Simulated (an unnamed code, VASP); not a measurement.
Given: the input of a run of VASP 6.6.1 on H.

The input INCAR:

```
SYSTEM = H
PREC = Accurate ; ENCUT = 520
EDIFF = 1E-6 ; ISMEAR = -1
SIGMA = 0.05 ; LREAL = .False.
LASPH = .True. ; NELM = 100
ALGO = Normal ; ISIF = 2
LWAVE = .False. ; LCHARG = .False.
GGA = PE ; NBANDS = 8
```

File KPOINTS:

```
Automatic mesh
0
Gamma
  11 11 11
  0 0 0
```

POSCAR

```
H
1.0
   -1.7137940552      1.7137940552      2.0855622805
    1.7137940552     -1.7137940552      2.0855622805
    1.7137940552      1.7137940552     -2.0855622805
H
2
Direct
    0.0901377100      0.0901377100      0.0000000000
    0.9098622900      0.9098622900      0.0000000000
```

Potentials or basis: VASP PAW PBE potentials, release 64 (H).

Command:

```sh
$ cat potpaw_PBE.64/H/POTCAR > POTCAR
$ mpirun -np 1 vasp_std > vasp.out
```

Task: Set up the same calculation for the unnamed code. Potentials there: all-electron LAPW, scalar-relativistic.

Result: As run (the cutoff follows the program's own potentials):

The input input.yaml:

```yaml
crystal:
  lattice:
    - [-1.7137940552, 1.7137940552, 2.0855622805]
    - [1.7137940552, -1.7137940552, 2.0855622805]
    - [1.7137940552, 1.7137940552, -2.0855622805]
  atoms:
    - { symbol: H, position: [0.09013771, 0.09013771, 0.0] }
    - { symbol: H, position: [0.90986229, 0.90986229, 0.0] }
kpoints:
  mp_grid: { grid: [11, 11, 11] }
scf:
  occupations: { method: fermi_dirac, width: 0.05 }
hamiltonian:
  xc: pbe
  pseudopotentials: { kind: all_electron, lapw: { basis_error: 0.0005 } }
output:
  forces: true
  stress: true
  eigenvalues: true
```

Potentials or basis: all-electron LAPW, scalar-relativistic.

The run is started by

```console
$ dft run input.yaml --threads 1 --pin off --max-ram 3072MiB --backend cpu --events-out ev --progress --plain --runs-dir out
```

Both were run:

|  | VASP | unnamed code | unnamed code less VASP |
| --- | --- | --- | --- |
| gap on the k mesh at the Fermi level (eV) | 9.01 | 9.01 | +0.002 |
| least direct gap on the mesh (eV) | 9.76 | 9.76 | +0.001 |
| pressure (GPa) | 0.0 | 0.2 | +0.20 |
| traceless stress, the component that is largest in VASP (GPa) | -0.25 | -0.20 | +0.050 |
| rms of the force components (eV/Å) | 0.043 | 0.041 | -0.0020 |

Atom by atom the forces differ by 0.002 eV/Å (rms over components). The unnamed code ran all-electron here, and VASP with PAW potentials.

Cost of the runs:

- unnamed code: 4.9 s of wall time on 1 thread of an Intel Xeon 6975P-C (Granite Rapids), started by `dft run input.yaml --threads 1 --pin off --max-ram 3072MiB --backend cpu --events-out ev --progress --plain --runs-dir out`.

Each run was timed once on a shared host, so it is rough. A run may also have computed things that aren't shown. The unnamed code was a development build.
